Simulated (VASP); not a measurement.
# Zn16Se16F (a cell with a defect) in VASP: a series of runs

The runs below take Zn16Se16F (a cell with a defect) through single point, with PBE.

All numbers are computed with VASP 6.6.1; they aren't measurements. Logs are shortened: lines on timing, memory, paths and dates and some standing lists are left out, and cuts for length are marked.

### 1 The cell of the first run

The cell holds a defect, 33 atoms: a = 9.812 Å, b = 9.812 Å, c = 9.812 Å, α = 109.47°, β = 109.47°, γ = 109.47°.

### 2 Single point, PBE

File INCAR:

```
SYSTEM = Zn16Se16F
PREC     = Accurate       ! precision mode
ENCUT    = 520            ! plane-wave cutoff, eV
EDIFF    = 1E-6           ! SCF threshold, eV
ISMEAR   = -1             ! smearing method
SIGMA    = 0.01           ! smearing width, eV
LREAL    = Auto         
LASPH    = .True.         ! aspherical terms in the spheres
NELM     = 120            ! most SCF steps
ALGO     = Normal         ! electronic algorithm
ISIF     = 2              ! what is computed and relaxed
LWAVE    = .False.        ! write WAVECAR
LCHARG   = .False.        ! write CHGCAR
GGA      = PE             ! functional
NBANDS   = 170            ! bands
NELECT   = 296.0        
GGA_COMPAT= .False.      
ISYM     = -1
```

File KPOINTS:

```
explicit points
1
Reciprocal
  0.25000000   0.25000000   0.25000000 1
```

File POSCAR:

```
Zn16Se16F
1.0
   -5.6648850000      5.6648850000     -5.6648850000
    5.6648850000      5.6648850000      5.6648850000
    5.6648850000     -5.6648850000     -5.6648850000
Zn Se F
16 16 1
Direct
   -0.0250241620     -0.0042586037      0.0077474653
   -0.0108614738      0.2451581100      0.7468134834
   -0.0070644859      0.4967911970      0.4981500066
   -0.0052137863      0.7601707713      0.2569108640
    0.2426384649     -0.0005942751      0.7526632050
    0.2683334260      0.2728896527      0.5252068665
    0.2414174339      0.4988236301      0.2521232999
    0.2156401233      0.7465396915     -0.0010623340
    0.4949292881     -0.0019549382      0.4997128803
    0.4912168561      0.2459512417      0.2473202016
    0.4891854821      0.5072928224      0.0041199424
    0.5093122808      0.7629501746      0.7750834306
    0.7419532788     -0.0113469205      0.2313155519
    0.7420142686      0.2564183562      0.0007214621
    0.7420189465      0.5046013291      0.7501549458
    0.7420444546      0.7472240831      0.4891135478
    0.0279320763      0.0245101180      0.2865895777
   -0.0098773408      0.2513294621     -0.0000235662
   -0.0162573468      0.4923114944      0.7442502363
   -0.0052542108      0.7482124527      0.5012091155
    0.2325749773      0.0013452171      0.0004893303
    0.2451415166      0.2516593011      0.7580769071
    0.2516220541      0.5109130194      0.5100623402
    0.2388691915      0.7485698297      0.2550128555
    0.4939461260      0.0032294566      0.7518797822
    0.5002889732      0.2505855812      0.5025365917
    0.4893133753      0.4955028213      0.2485378785
    0.4560175538      0.7384939853      0.0007642697
    0.7420300677     -0.0025721617      0.4909879018
    0.7420536339      0.2482618800      0.2479867641
    0.7420061484      0.5106035692      0.0036915136
    0.7421091514      0.7425413755      0.7295156918
    0.7419328018     -0.1030226562      0.0093061907
```

Potentials or basis: VASP PAW PBE potentials, release 64 (Zn, Se, F).

Launch:

```bash
cat potpaw_PBE.64/Zn/POTCAR potpaw_PBE.64/Se/POTCAR potpaw_PBE.64/F/POTCAR > POTCAR
mpirun -np 1 vasp_std > vasp.out
```

OUTCAR:

```text
SYSTEM = Zn16Se16F
   PREC = Accurate
   ENCUT = 520
   EDIFF = 1E-6
   ISMEAR = -1
   LREAL = Auto
   LASPH = .True.
   NELM = 120
   ISIF = 2
   GGA = PE
   NELECT = 296.0
   ISYM = -1

 ion  position               nearest neighbor table
   1  0.975  0.996  0.008-  33 2.17  18 2.49  17 2.50  32 2.53  21 2.54
   2  0.989  0.245  0.747-  19 2.45  22 2.46  29 2.46  18 2.46
   3  0.993  0.497  0.498-  20 2.45  30 2.45  23 2.46  19 2.46
   4  0.995  0.760  0.257-  17 2.41  20 2.44  24 2.44  31 2.47
   5  0.243  0.999  0.753-  22 2.45  20 2.45  25 2.46  21 2.46
   6  0.268  0.273  0.525-  17 2.38  26 2.43  22 2.44  23 2.44
   7  0.241  0.499  0.252-  24 2.45  27 2.46  18 2.46  23 2.46
   8  0.216  0.747  0.999-  28 2.38  19 2.43  24 2.44  21 2.44
   9  0.495  0.998  0.500-  26 2.45  24 2.46  29 2.46  25 2.46
  10  0.491  0.246  0.247-  27 2.45  30 2.45  21 2.46  26 2.46
  11  0.489  0.507  0.004-  28 2.41  27 2.44  22 2.44  31 2.47
  12  0.509  0.763  0.775-  33 2.17  25 2.49  28 2.51  32 2.53  23 2.54
  13  0.742  0.989  0.231-  33 2.06  30 2.50  29 2.52  28 2.55  17 2.55
  14  0.742  0.256  0.001-  25 2.45  30 2.45  18 2.45  31 2.48
  15  0.742  0.505  0.750-  32 2.41  26 2.43  19 2.43  31 2.47
  16  0.742  0.747  0.489-  32 2.37  20 2.44  27 2.44  29 2.45
  17  0.028  0.025  0.287-   6 2.38   4 2.41   1 2.50  13 2.55
  18  0.990  0.251  1.000-  14 2.45   7 2.46   2 2.46   1 2.49
  19  0.984  0.492  0.744-   8 2.43  15 2.43   2 2.45   3 2.46
[... 11 lines left out ...]
  31  0.742  0.511  0.004-  15 2.47   4 2.47  11 2.47  14 2.48
  32  0.742  0.743  0.730-  16 2.37  15 2.41   1 2.53  12 2.53
  33  0.742  0.897  0.009-  13 2.06  12 2.17   1 2.17

IMPORTANT INFORMATION: All symmetrisations will be switched off!
NOSYMM: (Re-)initialisation of all symmetry stuff for point group C_1.

----------------------------------------------------------------------------------------

                                     Primitive cell

  volume of cell :     727.1655

  direct lattice vectors                    reciprocal lattice vectors
    -5.664885000  5.664885000 -5.664885000     0.000000000  0.088263045 -0.088263045
     5.664885000  5.664885000  5.664885000     0.088263045  0.088263045  0.000000000
     5.664885000 -5.664885000 -5.664885000     0.088263045  0.000000000 -0.088263045

  length of vectors
     9.811868639  9.811868639  9.811868639     0.124822795  0.124822795  0.124822795

  position of ions in fractional coordinates (direct lattice)
     0.974975838  0.995741396  0.007747465
     0.989138526  0.245158110  0.746813483
     0.992935514  0.496791197  0.498150007
     0.994786214  0.760170771  0.256910864
     0.242638465  0.999405725  0.752663205
     0.268333426  0.272889653  0.525206866
[... 25 lines left out ...]
     0.742109151  0.742541375  0.729515692
[... 75 lines left out ...]
   POTIM  = 0.5000    time-step for ionic-motion
   TEBEG  =    0.0;   TEEND  =   0.0 temperature during run
   PSTRESS=    0.0 pullay stress
   NELECT =     296.0000    total number of electrons
   NUPDOWN=      -1.0000    fix difference up-down
   EMIN   =  10.00;   EMAX   =-10.00  energy-range for DOS
   EFERMI =   0.00;   METHOD = LEGACY
   ISMEAR =    -1;   SIGMA  =   0.01  broadening in eV -4-tet -1-fermi 0-gaus
   EFERMI_NEDOS =   21; number of points for ismear=-14 and -15
   IALGO  =     38    algorithm
   IMIX   =      4    mixing-type and parameters
     AMIX     =   0.40;   BMIX     =  1.00
     AMIX_MAG =   1.60;   BMIX_MAG =  1.00
  volume/ion in A,a.u.               =      22.04       148.70
  Fermi-wavevector in a.u.,A,eV,Ry     =   1.213280  2.292766 20.028428  1.472048
  Thomas-Fermi vector in A             =   2.348737
   LORBIT       =      0    0 simple, 1 ext, 2 COOP (PROOUT), +10 PAW based schemes
   GGA     = PE    functional components
   LHFCALC =     F    Hartree Fock is set to
   AEXX    =    0.0000 exact exchange contribution
   IVDW    =     0    specifies the selected vdW correction
   LEPSILON=     F    determine dielectric tensor
   LRPA    =     F    only Hartree local field effects (RPA)
 non-spin polarized calculation
  energy-cutoff  :      520.00
  volume of cell :      727.17
 maximum number of plane-waves:     19608
 NGX is ok and might be reduce to    72
   NGX = 37   NGY = 37   NGZ = 37

 number of electron     296.0000008 magnetization

 Free energy of the ion-electron system (eV)
  ---------------------------------------------------
  ext. energy  EPLUGINS =         0.00000000
  ---------------------------------------------------
  free energy    TOTEN  =       -96.07340737 eV

  energy without entropy =      -96.07340737  energy(sigma->0) =      -96.07340737

 E-fermi :   1.9060     XC(G=0):  -9.4210

 val. band max:        1.5657402974   @ k =   0.2500   0.2500   0.2500
 cond. band min:       4.3986809046   @ k =   0.2500   0.2500   0.2500
 fundamental gap:      2.8329406071
 Fermi energy:         1.9059976646

 k-point     1 :       0.2500    0.2500    0.2500
  band No.  band energies     occupation
      1     -20.8536      2.00000
      2     -11.2398      2.00000
      3     -11.2218      2.00000
      4     -11.2153      2.00000
      5     -11.0517      2.00000
      6     -10.7056      2.00000
[... 152 lines left out ...]
    159       5.4442      0.00000
    160       5.4523      0.00000
 [bands above 160 left out]

------------------------ aborting loop because EDIFF is reached ----------------------------------------

  FORCE on cell =-STRESS in cart. coord.  units (eV):
  Direction    XX          YY          ZZ          XY          YZ          ZX
  --------------------------------------------------------------------------------------
  -------------------------------------------------------------------------------------
  Total       23.9582877     23.8330996     23.8239023     -1.6272959     -2.0268314     -1.5909819
  in kB       52.7877404     52.5119112     52.4916468     -3.5854513     -4.4657553     -3.5054401
  external PRESSURE =      52.5970995 kB  Pullay stress =       0.0000000 kB

 VOLUME and BASIS-vectors are now :
 -----------------------------------------------------------------------------
  energy-cutoff  :      520.00
  volume of cell :      727.17
      direct lattice vectors                 reciprocal lattice vectors
    -5.664885000  5.664885000 -5.664885000     0.000000000  0.088263045 -0.088263045
     5.664885000  5.664885000  5.664885000     0.088263045  0.088263045  0.000000000
     5.664885000 -5.664885000 -5.664885000     0.088263045  0.000000000 -0.088263045

 POSITION                                       TOTAL-FORCE (eV/Angst)
 -----------------------------------------------------------------------------------
      0.16152     11.12000      0.07375         0.000783     -0.052761      0.041289
      0.01605      2.76154     -8.44518         0.005344     -0.017014     -0.025141
      0.01136      5.61717     -5.63256        -0.000281     -0.015435     -0.028342
      0.12630      8.48626     -2.78444        -0.018287     -0.006107     -0.081632
      8.55075      2.77229      0.02325        -0.008084     -0.025612     -0.027849
      3.00105      0.09073     -2.94943         0.000181     -0.026511      0.012276
[... 25 lines left out ...]
      4.13507      4.27775     -4.13017        -0.108076      0.023163      0.015119
      0.93103      9.23152      0.82559         0.237647      0.452057      0.445261
 -----------------------------------------------------------------------------------
    total drift:                               -0.006274      0.015063     -0.029983

  FREE ENERGIE OF THE ION-ELECTRON SYSTEM (eV)
  ---------------------------------------------------
  free  energy   TOTEN  =       -96.0734073655 eV

  energy  without entropy=      -96.0734073655  energy(sigma->0) =      -96.07340737
```

It took 7 min on 1 thread of Intel Xeon Platinum 8488C (Sapphire Rapids), shared host; peak memory 0.95 GiB.

Results:

| Quantity | Value |
| --- | --- |
| Free energy | -96.0734 eV |
| Largest force | 0.678 eV/Å |

Forces on the atoms (eV/Å):
```
Zn   0.001 -0.053  0.041
Zn   0.005 -0.017 -0.025
Zn   0.000 -0.015 -0.028
Zn  -0.018 -0.006 -0.082
Zn  -0.008 -0.026 -0.028
Zn   0.000 -0.027  0.012
Zn  -0.008 -0.029 -0.023
Zn   0.001  0.012 -0.024
Zn   0.005 -0.026 -0.015
Zn   0.000 -0.030 -0.014
Zn  -0.018 -0.082 -0.006
Zn  -0.003  0.038 -0.047
Zn   0.082 -0.004 -0.003
Zn   0.043  0.023  0.025
Zn  -0.047 -0.002  0.000
Zn  -0.047  0.030  0.032
Se  -0.028 -0.072 -0.025
Se  -0.004 -0.014 -0.019
Se  -0.022 -0.008 -0.028
Se  -0.021 -0.006 -0.028
Se   0.000 -0.045 -0.007
Se  -0.014 -0.029 -0.014
Se  -0.011 -0.007 -0.042
Se  -0.011 -0.015 -0.027
Se  -0.001 -0.016 -0.024
Se  -0.011 -0.029 -0.011
Se  -0.021 -0.031  0.000
Se  -0.023 -0.017 -0.076
Se   0.003 -0.014 -0.014
Se   0.029  0.011  0.008
Se   0.020  0.030  0.030
Se  -0.108  0.023  0.015
F    0.238  0.452  0.445
```

Caveat: the cell carries a net charge on a neutralising background, which shifts energy and pressure; the cell is charged against a uniform background, so pressure and absolute levels hang on convention.

### 3 Single point, PBE

File INCAR:

```
ALGO = Normal ; EDIFF = 1E-6
ENCUT = 520 ; GGA = PE
GGA_COMPAT = F ; ISIF = 2
ISMEAR = -1 ; ISYM = -1
LASPH = T ; LCHARG = F
LREAL = Auto ; LWAVE = F
NBANDS = 170 ; NELECT = 296.0
NELM = 120 ; PREC = Accurate
SIGMA = 0.01
```

KPOINTS is that of step 2.

File POSCAR:

```
Zn16Se16F
1.0
   -5.6648850000      5.6648850000     -5.6648850000
    5.6648850000      5.6648850000      5.6648850000
    5.6648850000     -5.6648850000     -5.6648850000
Zn Se F
16 16 1
Direct
   -0.0054923445      0.0065024268      0.0108611207
   -0.0074246874      0.2477057345      0.7474366205
   -0.0111793090      0.4963840396      0.4958218922
   -0.0254472068      0.7573032815      0.2463784349
    0.2410763855      0.0016781453      0.7494668471
    0.2680134725      0.2747774227      0.5235786781
    0.2423038597      0.5022526494      0.2500811579
    0.2152958974      0.7484809489     -0.0027735779
    0.4908745720     -0.0031401344      0.4965974596
    0.4945848857      0.2492779642      0.2487166995
    0.5089805000      0.5246070309      0.0136222536
    0.4888495530      0.7536811427      0.7580108864
    0.7416235281     -0.0191149511      0.2393144786
    0.7417064071      0.2386189658     -0.0021152239
    0.7416816935      0.4997116446      0.7552849705
    0.7416803695      0.7502788671      0.5071477179
    0.0276175068      0.0361990579      0.2752028505
   -0.0055725756      0.2507765824     -0.0011220881
   -0.0166024553      0.4938114366      0.7429693630
   -0.0102384250      0.7495333091      0.5019820349
    0.2385503854      0.0045639055     -0.0007734491
    0.2512768573      0.2596194804      0.7615820974
    0.2448258879      0.5076538182      0.5023425895
    0.2321949166      0.7500541494      0.2520185317
    0.4889687964     -0.0019285475      0.7461553059
    0.4999608995      0.2520941731      0.5012596902
    0.4936217593      0.5014591647      0.2539142454
    0.4556711213      0.7503047282     -0.0107948352
    0.7417102024     -0.0024848695      0.4989025373
    0.7416928146      0.2405484842      0.2481024769
    0.7417491264      0.4790097239     -0.0067979315
    0.7416816935      0.7532620698      0.7613246341
    0.7416152314     -0.2411296081      0.1474104947
```

Potentials or basis: VASP PAW PBE potentials, release 64 (Zn, Se, F).

Launch:

```bash
cat potpaw_PBE.64/Zn/POTCAR potpaw_PBE.64/Se/POTCAR potpaw_PBE.64/F/POTCAR > POTCAR
mpirun -np 1 vasp_std > vasp.out
```

Wall time 7.1 min (1 thread of Intel Xeon Platinum 8488C (Sapphire Rapids), shared host); peak memory 0.96 GiB.

Results (log left out):

```
Free energy   : -96.0719 eV
Largest force : 0.676 eV/Å
```

Forces on the atoms (eV/Å):
```
Zn  -0.018  0.082  0.006
Zn   0.000  0.028  0.016
Zn   0.006  0.025  0.017
Zn   0.000 -0.039  0.052
Zn  -0.008  0.023  0.029
Zn   0.000 -0.011  0.026
Zn  -0.008  0.028  0.026
Zn   0.001  0.025 -0.011
Zn   0.000  0.015  0.030
Zn   0.004  0.016  0.026
Zn  -0.003  0.048 -0.037
Zn  -0.018  0.006  0.082
Zn   0.082  0.003  0.003
Zn  -0.046 -0.032 -0.030
Zn  -0.047  0.000  0.002
Zn   0.042 -0.024 -0.023
Se  -0.025  0.021  0.069
Se  -0.017  0.025  0.004
Se  -0.021  0.029  0.009
Se   0.000  0.015  0.010
Se  -0.008  0.029  0.016
Se  -0.011  0.042  0.006
Se  -0.014  0.016  0.029
Se  -0.002  0.008  0.045
Se  -0.025  0.001  0.029
Se  -0.012  0.010  0.032
Se  -0.002  0.021  0.015
Se  -0.026  0.074  0.019
Se   0.025 -0.009 -0.009
Se   0.006  0.015  0.013
Se  -0.110 -0.016 -0.024
Se   0.018 -0.024 -0.029
F    0.237 -0.447 -0.449
```

Levels at points of the mesh, in eV from the Fermi level:
```tsv
k point	band 146	band 147	band 148	band 149	band 150	band 151
(0.25, 0.25, 0.25)	-0.61	-0.33	-0.33	2.50	2.55	2.57
```

Caveat: the cell carries a net charge on a neutralising background, which shifts energy and pressure; the cell is charged against a uniform background, so pressure and absolute levels hang on convention.
